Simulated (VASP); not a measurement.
Set up this calculation in VASP 6.6.1, as the native input.

```yaml
Task: single point
Functional: LDA
Potentials_or_basis: VASP PAW LDA potentials, release 64 (Ir)
Cutoff: 520 eV
k_mesh: 21 × 21 × 12
Occupations: gaussian, width 0.15 eV
Spin: collinear spin
Starting_moments: "[0.7, 0.7] μB"
Fixed_moment: 1.4 μB
Dipole_correction: no
Further_INCAR_settings: ALGO = Normal; EDIFF = 1e-06; NBANDS = 20
```

The structure of Ir lies in POSCAR:

```
Ir
1.0
    2.5320989223      0.0000000000      0.0000000000
   -1.2660494611      2.1928619916      0.0000000000
    0.0000000000      0.0000000000      4.1055058928
Ir
2
Direct
    0.6666666667      0.3333333333      0.7500000000
    0.3333333333      0.6666666667      0.2500000000
```

This isn't the form of Ir at room conditions, which is fcc.

One way to write it, as run:

INCAR

```
PREC = Accurate ; ENCUT = 520
EDIFF = 1E-6 ; ISMEAR = 0
SIGMA = 0.15 ; LREAL = False
LASPH = True ; NELM = 150
ALGO = Normal ; ISIF = 2
LWAVE = False ; LCHARG = False
ISPIN = 2 ; MAGMOM = 0.7 0.7
LORBIT = 11 ; NUPDOWN = 1.4
LMAXMIX = 4 ; GGA = CA
NBANDS = 20
```

KPOINTS

```
regular mesh
0
Gamma
  21 21 12
```

Potentials or basis: VASP PAW LDA potentials, release 64 (Ir).

Launch:

```console
$ cat potpaw_LDA.64/Ir/POTCAR > POTCAR
$ mpirun -np 1 vasp_std > vasp.out
```

Results of the run:

| Property | Result |
| --- | --- |
| Pressure | 143.6 GPa |
| Net moment | 1.40 μB per cell |
| Site moments | Ir +0.68 μB |

Caveat: the cell stands under pressure; the total moment is fixed, so each spin has its own Fermi level and the state may be an excited one.

It took 3.3 min on 1 thread of Intel Xeon 8481C, on a shared host, peak memory 0.31 GiB.
